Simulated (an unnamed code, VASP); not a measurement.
SnTe in VASP and in the unnamed code

```
CELL_PARAMETERS angstrom
0.00000 3.15263 3.15263
3.15263 0.00000 3.15263
3.15263 3.15263 0.00000
ATOMIC_POSITIONS crystal
Sn 0.01435 0.98565 0.98565
Te 0.48665 0.51335 0.51335
```

Change from the starting cell: mode 1 frozen in at -0.092 Å, equal normal strain along x, y and z -0.0167.

Alike in both runs: task single point; functional PBE; k mesh 10 × 10 × 10; occupations gaussian, width 0.03 eV; no spin polarisation.

```csv
,VASP,unnamed code
version,VASP 6.6.1,unnamed code
potentials or method,"VASP PAW PBE potentials, release 64 (Sn_d, Te)","scalar-relativistic, plane waves, PAW"
plane-wave cutoff (eV),520,420
valence electrons in the cell,20,30
```

|  | VASP | unnamed code | unnamed code less VASP |
| --- | --- | --- | --- |
| gap on the k mesh at the Fermi level (eV) | 0.46 | 0.46 | -0.008 |
| least direct gap on the mesh (eV) | 0.46 | 0.46 | -0.008 |
| pressure (GPa) | 2.6 | 2.6 | +0.02 |
| traceless stress, the component that is largest in VASP (GPa) | 0.65 | 0.64 | -0.010 |
| rms of the force components (eV/Å) | 0.090 | 0.086 | -0.0035 |

Atom by atom the forces differ by 0.003 eV/Å (rms over components). The functional is the same, so the differences come from potentials, cutoffs and numerics. VASP's potentials hold 20 valence electrons a cell and the unnamed code's 30, so a difference there can come from the potentials and not from the codes.

Spin-orbit coupling is off throughout.

How long it took:

- unnamed code: 13 s of wall time on 1 thread of an Arm Neoverse V1, started by `dft run input.yaml --threads 1 --pin off --max-ram 2048MiB --backend cpu --events-out ev --progress --plain --runs-dir out`.

Each time is that of a single run on a host shared with other jobs, which can slow it. A time includes anything else that the run computed. The unnamed code was a development build. These times show the scale of the cost.
